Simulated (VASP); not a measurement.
# LuH2 (Fm-3m) in VASP: vibrations by perturbation theory with PBEsol

Aim: the vibrations by perturbation theory of LuH2 with PBEsol.

Everything below comes from runs of VASP 6.6.1. Logs are shortened: lines on timing, memory, paths and dates and some standing lists are left out, and cuts for length are marked.

## Step 1: The cell of the first run

Symmetry: Fm-3m, No. 225, cubic system. The conventional cell has a = 4.959 Å, b = 4.959 Å, c = 4.959 Å, α = 90.00°, β = 90.00°, γ = 90.00°. Lu (site symmetry m-3m) has 8 H at 2.15 Å within 2.8 Å. H (site symmetry -43m) has 4 Lu at 2.15 Å and 6 H at 2.48 Å within 2.8 Å.

## Step 2: Vibrations by perturbation theory, PBEsol

The input, INCAR:

```
PREC = Accurate ; ENCUT = 520
EDIFF = 1E-8 ; ISMEAR = 0
SIGMA = 0.3 ; LREAL = F
LASPH = T ; NELM = 100
ALGO = Normal ; ISIF = 2
LWAVE = F ; LCHARG = F
GGA = PS ; NBANDS = 20
IBRION = 8 ; NSW = 1
```

The input, KPOINTS:

```
regular mesh
0
Gamma
  14 14 14
```

The input, POSCAR:

```
LuH2
1.0
    0.0000000000      2.4793442791      2.4793442791
    2.4793442791      0.0000000000      2.4793442791
    2.4793442791      2.4793442791      0.0000000000
Lu H
1 2
Direct
    0.0000000000      0.0000000000      0.0000000000
    0.2500000000      0.2500000000      0.2500000000
    0.7500000000      0.7500000000      0.7500000000
```

Potentials or basis: VASP PAW PBE potentials, release 64 (Lu, H).

Command:

```
$ cat potpaw_PBE.64/Lu/POTCAR potpaw_PBE.64/H/POTCAR > POTCAR
$ mpirun -np 1 vasp_std > vasp.out
```

OUTCAR:

```text
PREC = Accurate
   ENCUT = 520
   EDIFF = 1E-8
   ISMEAR = 0
   LREAL = F
   LASPH = T
   NELM = 100
   ISIF = 2
   GGA = PS
   IBRION = 8
   NSW = 1

 ion  position               nearest neighbor table
   1  0.000  0.000  0.000-   3 2.15   3 2.15   3 2.15   2 2.15   3 2.15   2 2.15   2 2.15   2 2.15

   2  0.250  0.250  0.250-   1 2.15   1 2.15   1 2.15   1 2.15
   3  0.750  0.750  0.750-   1 2.15   1 2.15   1 2.15   1 2.15

  LATTYP: Found a face centered cubic cell.
 ALAT       =     4.9586885582

  Lattice vectors:

 A1 = (   0.0000000000,   2.4793442791,   2.4793442791)
 A2 = (   2.4793442791,   0.0000000000,   2.4793442791)
 A3 = (   2.4793442791,   2.4793442791,   0.0000000000)

Analysis of symmetry for initial positions (statically):
=====================================================================
 Subroutine PRICEL returns:
 Original cell was already a primitive cell.

 Routine SETGRP: Setting up the symmetry group for a
 face centered cubic supercell.

 Subroutine GETGRP returns: Found 48 space group operations
 (whereof 48 operations were pure point group operations)
 out of a pool of 48 trial point group operations.

The static configuration has the point symmetry O_h .

Analysis of symmetry for dynamics (positions and initial velocities):
=====================================================================
 Subroutine PRICEL returns:
 Original cell was already a primitive cell.

 Routine SETGRP: Setting up the symmetry group for a
 face centered cubic supercell.

 Subroutine GETGRP returns: Found 48 space group operations
 (whereof 48 operations were pure point group operations)
 out of a pool of 48 trial point group operations.

The dynamic configuration has the point symmetry O_h .

 Subroutine INISYM returns: Found 48 space group operations
 (whereof 48 operations are pure point group operations),
 and found     1 'primitive' translations

----------------------------------------------------------------------------------------

                                     Primitive cell

  volume of cell :      30.4818

  direct lattice vectors                    reciprocal lattice vectors
     0.000000000  2.479344279  2.479344279    -0.201666224  0.201666224  0.201666224
     2.479344279  0.000000000  2.479344279     0.201666224 -0.201666224  0.201666224
     2.479344279  2.479344279  0.000000000     0.201666224  0.201666224 -0.201666224

  length of vectors
     3.506322305  3.506322305  3.506322305     0.349296147  0.349296147  0.349296147

  position of ions in fractional coordinates (direct lattice)
     0.000000000  0.000000000  0.000000000
     0.250000000  0.250000000  0.250000000
     0.750000000  0.750000000  0.750000000

  ion indices of the primitive-cell ions
   primitive index   ion index
                 1           1
                 2           2
                 3           3

----------------------------------------------------------------------------------------

 KPOINTS: regular mesh

Automatic generation of k-mesh.
 Grid dimensions read from file:
 generate k-points for:   14   14   14

 Generating k-lattice:

  Cartesian coordinates                     Fractional coordinates (reciprocal lattice)
    -0.014404730  0.014404730  0.014404730     0.071428571  0.000000000  0.000000000
     0.014404730 -0.014404730  0.014404730     0.000000000  0.071428571  0.000000000
     0.014404730  0.014404730 -0.014404730     0.000000000  0.000000000  0.071428571

[... 93 lines left out ...]
   NGX = 13   NGY = 13   NGZ = 13

--------------------------------------- Ionic step        1  -------------------------------------------

 number of electron      26.9999997 magnetization

 Free energy of the ion-electron system (eV)
  ---------------------------------------------------
  ext. energy  EPLUGINS =         0.00000000
  ---------------------------------------------------
  free energy    TOTEN  =       -13.71299659 eV

  energy without entropy =      -13.68657914  energy(sigma->0) =      -13.69978786

 E-fermi :   2.6786     XC(G=0): -11.4107

 val. band max:        2.6141749859   @ k =  -0.3571   0.2143   0.0000
 cond. band min:       2.6929012214   @ k =   0.4286   0.2143   0.0000
 fundamental gap:      0.0787262355
 Fermi energy:         2.6785993234

 k-point     1 :       0.0000    0.0000    0.0000
  band No.  band energies     occupation
      1     -53.3117      2.00000
      2     -23.8094      2.00000
      3     -23.8094      2.00000
      4     -23.8094      2.00000
      5      -6.7674      2.00000
      6      -2.4444      2.00000
[... 541 lines left out ...]
     19      11.6687      0.00000
     20      13.5874      0.00000

 [... further k-points ...]

------------------------ aborting loop because EDIFF is reached ----------------------------------------

  FORCE on cell =-STRESS in cart. coord.  units (eV):
  Direction    XX          YY          ZZ          XY          YZ          ZX
  --------------------------------------------------------------------------------------
  -------------------------------------------------------------------------------------
  Total        0.0580077      0.0580077      0.0580077     -0.0000000     -0.0000000      0.0000000
  in kB        3.0489866      3.0489866      3.0489866     -0.0000000     -0.0000000      0.0000000
  external PRESSURE =       3.0489866 kB  Pullay stress =       0.0000000 kB

 VOLUME and BASIS-vectors are now :
 -----------------------------------------------------------------------------
  energy-cutoff  :      520.00
  volume of cell :       30.48
      direct lattice vectors                 reciprocal lattice vectors
     0.000000000  2.479344279  2.479344279    -0.201666224  0.201666224  0.201666224
     2.479344279  0.000000000  2.479344279     0.201666224 -0.201666224  0.201666224
     2.479344279  2.479344279  0.000000000     0.201666224  0.201666224 -0.201666224

 POSITION                                       TOTAL-FORCE (eV/Angst)
 -----------------------------------------------------------------------------------
      0.00000      0.00000      0.00000        -0.000000     -0.000000     -0.000000
      1.23967      1.23967      1.23967         0.000000      0.000000     -0.000000
      3.71902      3.71902      3.71902        -0.000000      0.000000      0.000000
 -----------------------------------------------------------------------------------
    total drift:                               -0.000000     -0.000000     -0.000000

  FREE ENERGIE OF THE ION-ELECTRON SYSTEM (eV)
  ---------------------------------------------------
  free  energy   TOTEN  =       -13.7129965856 eV

  energy  without entropy=      -13.6865791376  energy(sigma->0) =      -13.69978786

[... ionic steps 2 to 3 ...]

--------------------------------------- Ionic step        4  -------------------------------------------

------------------------ aborting loop because EDIFF is reached ----------------------------------------

[... ionic steps 5 to 6 ...]

--------------------------------------- Ionic step        7  -------------------------------------------

 Free energy of the ion-electron system (eV)
  ---------------------------------------------------
  ---------------------------------------------------
  free energy    TOTEN  =        -0.01752537 eV

  energy without entropy =       -0.01752537

------------------------ aborting loop because EDIFF is reached ----------------------------------------

 INTERNAL STRAIN TENSOR  FOR ION    2  DIRECTION 1   (eV/Angst):
 -----------------------------------------------------------------------------
     0.00091  0.00000  0.00000
     0.00000  0.00087 -3.93591
     0.00000 -3.93591  0.00087

 INTERNAL STRAIN TENSOR FOR ION    3 for displacements in x,y,z  (eV/Angst):
          X           Y           Z          XY          YZ          ZX
  --------------------------------------------------------------------------------
  x     0.00000     0.00000     0.00000     0.00000     3.93591     0.00000
  y     0.00000     0.00000     0.00000     0.00000     0.00000     3.93591
  z     0.00000     0.00000     0.00000     3.93591     0.00000     0.00000

 SECOND DERIVATIVES (NOT SYMMETRIZED)
 ------------------------------------
               1X          1Y          1Z          2X          2Y          2Z          3X          3Y          3Z
  1X    -7.324123    0.000000    0.000000    3.662061    0.000000    0.000000    3.662061    0.000000    0.000000
  1Y     0.000000   -7.324123    0.000000    0.000000    3.662061    0.000000    0.000000    3.662061    0.000000
  1Z     0.000000    0.000000   -7.324123    0.000000    0.000000    3.662061    0.000000    0.000000    3.662061
  2X     3.666662    0.000000    0.000000   -4.541389    0.000000    0.000000    0.874727    0.000000    0.000000
  2Y     0.000000    3.666662    0.000000    0.000000   -4.541389    0.000000    0.000000    0.874727    0.000000
  2Z     0.000000    0.000000    3.666662    0.000000    0.000000   -4.541389    0.000000    0.000000    0.874727
  3X     3.666662    0.000000    0.000000    0.874727    0.000000    0.000000   -4.541389    0.000000    0.000000
  3Y     0.000000    3.666662    0.000000    0.000000    0.874727    0.000000    0.000000   -4.541389    0.000000
  3Z     0.000000    0.000000    3.666662    0.000000    0.000000    0.874727    0.000000    0.000000   -4.541389

 Eigenvectors and eigenvalues of the dynamical matrix
 ----------------------------------------------------

   1 f  =   36.382682 THz   228.599132 2PiTHz 1213.595636 cm-1   150.466614 meV
             X         Y         Z           dx          dy          dz
      0.000000  0.000000  0.000000    -0.000000   -0.000000   -0.000000
      1.239672  1.239672  1.239672     0.270133   -0.652132   -0.041861
      3.719016  3.719016  3.719016    -0.270133    0.652132    0.041861
[... 43 lines left out ...]
   9 f/i=    0.001997 THz     0.012545 2PiTHz    0.066600 cm-1     0.008257 meV
             X         Y         Z           dx          dy          dz
      0.000000  0.000000  0.000000     0.014589   -0.006202   -0.994214
      1.239672  1.239672  1.239672     0.001102   -0.000469   -0.075115
      3.719016  3.719016  3.719016     0.001102   -0.000469   -0.075115

--------------------------------------------------------------------------------------------------------

 ELASTIC MODULI CONTR FROM IONIC RELAXATION (kBar)
 Direction    XX          YY          ZZ          XY          YZ          ZX
 --------------------------------------------------------------------------------
 XX           0.0000      0.0000      0.0000      0.0000      0.0000      0.0000
 YY           0.0000      0.0000      0.0000      0.0000      0.0000      0.0000
 ZZ           0.0000      0.0000      0.0000      0.0000      0.0000      0.0000
 XY           0.0000      0.0000      0.0000   -300.6783      0.0000      0.0000
 YZ           0.0000      0.0000      0.0000      0.0000   -300.6783      0.0000
 ZX           0.0000      0.0000      0.0000      0.0000      0.0000   -300.6783
 --------------------------------------------------------------------------------
```

Run time: 16 min. Hardware: 1 thread of Intel Xeon Platinum 8259CL at 2.50GHz (Skylake/Cascade Lake), shared host; peak memory 0.66 GiB.

What came out:

| Quantity | Value |
| --- | --- |
| Highest phonon frequency at Γ | 1214 cm⁻¹ |

Phonon frequencies in cm⁻¹ (negative: imaginary):
| q point | frequencies |
| --- | --- |
| (0.000, 0.000, 0.000) | 0 0 0 1004 1004 1004 1214 1214 1214 |

Caveat: so wide a smearing shifts energies and pressures; the PAW data sets were made with another functional, which shifts forces and pressure a little; spin-orbit coupling is left out, which moves the levels of the heavy elements.
